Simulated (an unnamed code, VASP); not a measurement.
**BAs: VASP beside the unnamed code**

```
CELL_PARAMETERS angstrom
0.00000 2.50057 2.50057
2.50057 0.00000 2.50057
2.50057 2.50057 0.00000
ATOMIC_POSITIONS crystal
B 0.50000 0.50000 0.50000
As 0.00000 0.00000 0.00000
```

Alike in both runs: task single point; functional PBE; k mesh 6 × 6 × 6; occupations gaussian, width 0.1 eV; no spin polarisation.

```csv
,VASP,unnamed code
version,VASP 6.6.1,unnamed code
potentials or method,"VASP PAW PBE potentials, release 64 (B, As), cutoff 500 eV","scalar-relativistic, plane waves, PAW"
valence electrons in the cell,8,18
```

```csv
,VASP,unnamed code,unnamed code less VASP
gap on the k mesh at the Fermi level (eV),none,none,-
pressure (GPa),-18.1,-18.2,-0.05
```

A gap of «none» marks a metal or a gap that the smearing closes. VASP's potentials hold 8 valence electrons a cell and the unnamed code's 18, so a difference there can come from the potentials and not from the codes.

The k mesh is coarse, so the values compare programs but aren't converged.
